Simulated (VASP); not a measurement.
# Cr (P6/mmm) in VASP: further runs

Runs on Cr. Level: RPBE. Tasks: single point.

All numbers are computed with VASP 6.6.1; they aren't measurements. Logs are shortened: lines on timing, memory, paths and dates and some standing lists are left out, and cuts for length are marked.

### Step 1. The cell of the first run

It takes space group P6/mmm (No. 191, hexagonal). The conventional cell has a = 4.318 Å, b = 4.318 Å, c = 2.340 Å, α = 90.00°, β = 90.00°, γ = 120.00°. Within 3.1 Å of Cr (site symmetry 6/mmm) lie 14 Cr at 2.34 to 2.75 Å. Within 3.1 Å of Cr (site symmetry -6m2) lie 11 Cr at 2.34 to 2.75 Å.

### Step 2. Single point, RPBE (volume scaled by 1.04)

The input, INCAR:

```
PREC = Accurate
ENCUT = 520
EDIFF = 1E-6
ISMEAR = -1
SIGMA = 0.1
LREAL = False
LASPH = True
NELM = 80
ALGO = Normal
ISIF = 2
LWAVE = False
LCHARG = True
GGA = RP
LELF = True
LVHAR = True
NBANDS = 25
```

The input, KPOINTS:

```
regular mesh
0
Gamma
  10 10 15
```

The input, POSCAR:

```
Cr
1.0
    4.3181740010      0.0000000000      0.0000000000
   -2.1590870005      3.7396483828      0.0000000000
    0.0000000000      0.0000000000      2.3397644373
Cr
3
Direct
    1.0000000000      0.0000000000      0.0000000000
    0.3333333333      0.6666666667      0.5000000000
    0.6666666667      0.3333333333      0.5000000000
```

Potentials or basis: VASP PAW PBE potentials, release 64 (Cr_pv).

Launch:

```
$ cat potpaw_PBE.64/Cr_pv/POTCAR > POTCAR
$ mpirun -np 1 vasp_std > vasp.out
```

OUTCAR:

```text
PREC = Accurate
   ENCUT = 520
   EDIFF = 1E-6
   ISMEAR = -1
   LREAL = False
   LASPH = True
   NELM = 80
   ISIF = 2
   GGA = RP

 ion  position               nearest neighbor table
   1  0.000  0.000  0.000-   2 2.75   3 2.75   2 2.75   3 2.75   2 2.75   2 2.75   3 2.75   3 2.75
                             3 2.75   3 2.75   2 2.75   2 2.75
   2  0.333  0.667  0.500-   3 2.49   3 2.49   3 2.49   1 2.75   1 2.75   1 2.75   1 2.75   1 2.75
                             1 2.75
   3  0.667  0.333  0.500-   2 2.49   2 2.49   2 2.49   1 2.75   1 2.75   1 2.75   1 2.75   1 2.75
                             1 2.75

  LATTYP: Found a hexagonal cell.
 ALAT       =     4.3181740010
 C/A-ratio  =     0.5418411664

  Lattice vectors:

 A1 = (   4.3181740010,   0.0000000000,   0.0000000000)
 A2 = (  -2.1590870005,   3.7396483828,   0.0000000000)
 A3 = (   0.0000000000,   0.0000000000,   2.3397644373)

Analysis of symmetry for initial positions (statically):
=====================================================================
 Subroutine PRICEL returns:
 Original cell was already a primitive cell.

 Routine SETGRP: Setting up the symmetry group for a
 hexagonal supercell.

 Subroutine GETGRP returns: Found 24 space group operations
 (whereof 24 operations were pure point group operations)
 out of a pool of 24 trial point group operations.

The static configuration has the point symmetry D_6h.

Analysis of symmetry for dynamics (positions and initial velocities):
=====================================================================
 Subroutine PRICEL returns:
 Original cell was already a primitive cell.

 Routine SETGRP: Setting up the symmetry group for a
 hexagonal supercell.

 Subroutine GETGRP returns: Found 24 space group operations
 (whereof 24 operations were pure point group operations)
 out of a pool of 24 trial point group operations.

The dynamic configuration has the point symmetry D_6h.

 Subroutine INISYM returns: Found 24 space group operations
 (whereof 24 operations are pure point group operations),
 and found     1 'primitive' translations

----------------------------------------------------------------------------------------

                                     Primitive cell

  volume of cell :      37.7836

  direct lattice vectors                    reciprocal lattice vectors
     4.318174001  0.000000000  0.000000000     0.231579367  0.133702410  0.000000000
    -2.159087001  3.739648383  0.000000000     0.000000000  0.267404819  0.000000000
     0.000000000  0.000000000  2.339764437     0.000000000  0.000000000  0.427393452

  length of vectors
     4.318174001  4.318174001  2.339764437     0.267404819  0.267404819  0.427393452

  position of ions in fractional coordinates (direct lattice)
     0.000000000  0.000000000  0.000000000
     0.333333333  0.666666667  0.500000000
     0.666666667  0.333333333  0.500000000

  ion indices of the primitive-cell ions
   primitive index   ion index
                 1           1
                 2           2
                 3           3

----------------------------------------------------------------------------------------

 KPOINTS: regular mesh

Automatic generation of k-mesh.
 Grid dimensions read from file:
 generate k-points for:   10   10   15

 Generating k-lattice:

  Cartesian coordinates                     Fractional coordinates (reciprocal lattice)
     0.023157937  0.013370241  0.000000000     0.100000000  0.000000000  0.000000000
     0.000000000  0.026740482  0.000000000     0.000000000  0.100000000  0.000000000
     0.000000000  0.000000000  0.028492897     0.000000000  0.000000000  0.066666667

  Length of vectors
     0.026740482  0.026740482  0.028492897

  Shift w.r.t. Gamma in fractional coordinates (k-lattice)
     0.000000000  0.000000000  0.000000000

 Subroutine IBZKPT returns following result:
 ===========================================

 Found    112 irreducible k-points:

 Following reciprocal coordinates:
            Coordinates               Weight
  0.000000  0.000000  0.000000      1.000000
  0.100000  0.000000  0.000000      6.000000
  0.200000  0.000000  0.000000      6.000000
  0.300000  0.000000  0.000000      6.000000
  0.400000  0.000000  0.000000      6.000000
  0.500000  0.000000  0.000000      3.000000
[... 16 lines left out ...]
  0.300000  0.100000  0.066667     24.000000
  0.400000  0.100000  0.066667     24.000000
 [... further k-points ...]
   k-points           NKPTS =    112   k-points in BZ     NKDIM =    112   number of bands    NBANDS=     25
   number of dos      NEDOS =    301   number of ions     NIONS =      3
   total plane-waves  NPLWV =  18432
   dimension x,y,z NGX =    32 NGY =   32 NGZ =   18
   dimension x,y,z NGXF=    64 NGYF=   64 NGZF=   36
   ions per type =               3
   NGX,Y,Z   is equivalent  to a cutoff of  12.32, 12.32, 12.79 a.u.
   NGXF,Y,Z  is equivalent  to a cutoff of  24.64, 24.64, 25.58 a.u.
 SYSTEM =  unknown system
   PREC   = accura    normal or accurate (medium, high low for compatibility)
   ISTART =      0    job   : 0-new  1-cont  2-samecut
   ICHARG =      2    charge: 1-file 2-atom 10-const
   ISPIN  =      1    spin polarized calculation?
   LNONCOLLINEAR =      F non collinear calculations
   LSORBIT =      F    spin-orbit coupling
   LASPH  =      T    aspherical Exc in radial PAW
   ENCUT  =  520.0 eV  38.22 Ry    6.18 a.u.   8.03  8.03  4.35*2*pi/ulx,y,z
   NELM   =     80;   NELMIN=  2; NELMDL= -5     # of ELM steps
   EDIFF  = 0.1E-05   stopping-criterion for ELM
   LREAL  =      F    real-space projection
   EDIFFG = 0.1E-04   stopping-criterion for IOM
   NSW    =      0    number of steps for IOM
   IBRION =     -1    ionic relax: 0-MD 1-quasi-New 2-CG
   NFREE  =      0    steps in history (QN), initial steepest desc. (CG)
   ISIF   =      2    stress and relaxation
   ISYM   =      2    0-nonsym 1-usesym 2-fastsym
   POTIM  = 0.5000    time-step for ionic-motion
   TEBEG  =    0.0;   TEEND  =   0.0 temperature during run
   PSTRESS=    0.0 pullay stress
   NELECT =      36.0000    total number of electrons
   NUPDOWN=      -1.0000    fix difference up-down
   EMIN   =  10.00;   EMAX   =-10.00  energy-range for DOS
   EFERMI =   0.00;   METHOD = LEGACY
   ISMEAR =    -1;   SIGMA  =   0.10  broadening in eV -4-tet -1-fermi 0-gaus
   EFERMI_NEDOS =   21; number of points for ismear=-14 and -15
   IALGO  =     38    algorithm
   IMIX   =      4    mixing-type and parameters
     AMIX     =   0.40;   BMIX     =  1.00
     AMIX_MAG =   1.60;   BMIX_MAG =  1.00
  volume/ion in A,a.u.               =      12.59        84.99
  Fermi-wavevector in a.u.,A,eV,Ry     =   1.610923  3.044202 35.308089  2.595071
  Thomas-Fermi vector in A             =   2.706395
   LORBIT       =      0    0 simple, 1 ext, 2 COOP (PROOUT), +10 PAW based schemes
   GGA     = RP    functional components
   LHFCALC =     F    Hartree Fock is set to
   AEXX    =    0.0000 exact exchange contribution
   IVDW    =     0    specifies the selected vdW correction
   LEPSILON=     F    determine dielectric tensor
   LRPA    =     F    only Hartree local field effects (RPA)
 non-spin polarized calculation
  energy-cutoff  :      520.00
  volume of cell :       37.78
 maximum number of plane-waves:      1038
   NGX = 17   NGY = 17   NGZ =  9

 number of electron      36.0000007 magnetization

 Free energy of the ion-electron system (eV)
  ---------------------------------------------------
  ext. energy  EPLUGINS =         0.00000000
  ---------------------------------------------------
  free energy    TOTEN  =       -25.98558529 eV

  energy without entropy =      -25.81936646  energy(sigma->0) =      -25.90247588

 E-fermi :   9.8459     XC(G=0): -13.0308

 val. band max:        9.8449871075   @ k =   0.2000   0.0000   0.4667
 cond. band min:       9.8536053633   @ k =   0.1000   0.0000   0.4000
 fundamental gap:      0.0086182558
 Fermi energy:         9.8458910416

 k-point     1 :       0.0000    0.0000    0.0000
  band No.  band energies     occupation
      1     -33.3418      2.00000
      2     -33.3418      2.00000
      3     -33.3264      2.00000
      4     -33.3264      2.00000
      5     -32.8886      2.00000
      6     -32.8886      2.00000
[... 17 lines left out ...]
     24      12.2655      0.00000
     25      12.2655      0.00000

 k-point     2 :       0.1000    0.0000    0.0000
  band No.  band energies     occupation
      1     -33.3924      2.00000
      2     -33.3831      2.00000
      3     -33.2729      2.00000
      4     -33.2671      2.00000
      5     -32.9072      2.00000
      6     -32.8914      2.00000
[... 17 lines left out ...]
     24      12.1998      0.00000
     25      12.2540      0.00000

 k-point     3 :       0.2000    0.0000    0.0000
  band No.  band energies     occupation
      1     -33.4425      2.00000
      2     -33.4029      2.00000
      3     -33.2144      2.00000
      4     -33.1988      2.00000
      5     -32.9572      2.00000
      6     -32.8993      2.00000
[... 17 lines left out ...]
     24      12.0186      0.00000
     25      12.2190      0.00000

 k-point     4 :       0.3000    0.0000    0.0000
  band No.  band energies     occupation
      1     -33.4815      2.00000
      2     -33.3894      2.00000
      3     -33.1630      2.00000
      4     -33.1559      2.00000
      5     -33.0155      2.00000
      6     -32.9112      2.00000
[... 17 lines left out ...]
     24      11.7768      0.00000
     25      12.1593      0.00000
[... 477 lines left out ...]
 k-point    22 :       0.2000    0.1000    0.0667
  band No.  band energies     occupation
      1     -33.4469      2.00000
      2     -33.4071      2.00000
      3     -33.1803      2.00000
      4     -33.1558      2.00000
      5     -32.9971      2.00000
      6     -32.9021      2.00000
[... 17 lines left out ...]
     24      11.7324      0.00000
     25      12.0824      0.00000

 k-point    23 :       0.3000    0.1000    0.0667
  band No.  band energies     occupation
      1     -33.4750      2.00000
      2     -33.3767      2.00000
      3     -33.1772      2.00000
      4     -33.1176      2.00000
      5     -33.0325      2.00000
      6     -32.9119      2.00000
[... 17 lines left out ...]
     24      11.7741      0.00000
     25      12.0042      0.00000

 k-point    24 :       0.4000    0.1000    0.0667
  band No.  band energies     occupation
      1     -33.4901      2.00000
      2     -33.3187      2.00000
      3     -33.2393      2.00000
      4     -33.0978      2.00000
      5     -33.0267      2.00000
      6     -32.9191      2.00000
[... 17 lines left out ...]
     24      11.8936      0.00000
     25      11.9902      0.00000

 [... further k-points ...]
[... 5 lines left out ...]
  --------------------------------------------------------------------------------------
  -------------------------------------------------------------------------------------
  Total       -1.9405983     -1.9405983     -1.9515376     -0.0000000     -0.0000000     -0.0000000
  in kB      -82.2892638    -82.2892638    -82.7531376     -0.0000000     -0.0000000     -0.0000000
  external PRESSURE =     -82.4438884 kB  Pullay stress =       0.0000000 kB

 VOLUME and BASIS-vectors are now :
 -----------------------------------------------------------------------------
  energy-cutoff  :      520.00
  volume of cell :       37.78
      direct lattice vectors                 reciprocal lattice vectors
     4.318174001  0.000000000  0.000000000     0.231579367  0.133702410  0.000000000
    -2.159087001  3.739648383  0.000000000     0.000000000  0.267404819  0.000000000
     0.000000000  0.000000000  2.339764437     0.000000000  0.000000000  0.427393452

 POSITION                                       TOTAL-FORCE (eV/Angst)
 -----------------------------------------------------------------------------------
      0.00000      0.00000      0.00000        -0.000000     -0.000000      0.000000
     -0.00000      2.49310      1.16988         0.000000     -0.000000      0.000000
      2.15909      1.24655      1.16988        -0.000000      0.000000      0.000000
 -----------------------------------------------------------------------------------
    total drift:                               -0.000000      0.000000      0.000000

  FREE ENERGIE OF THE ION-ELECTRON SYSTEM (eV)
  ---------------------------------------------------
  free  energy   TOTEN  =       -25.9855852870 eV

  energy  without entropy=      -25.8193664647  energy(sigma->0) =      -25.90247588
```

It took 35 s on 1 thread of Intel Xeon 6975P-C (Granite Rapids), shared host; peak memory 0.2 GiB.

Results:

| Quantity | Value |
| --- | --- |
| Free energy | -25.9856 eV |
| Pressure | -8.2 GPa |
| Band gap on the k mesh | zero (band 18 reaches 10.16 eV, above the bottom of band 19 at 9.57 eV) |

Caveat: the PAW data sets were made with another functional, which shifts forces and pressure a little; the run has no spin polarisation. Spin polarisation is off, so any magnetic state and its effect on volume and gap are missing.

(Part 1 of 2 ends here.)
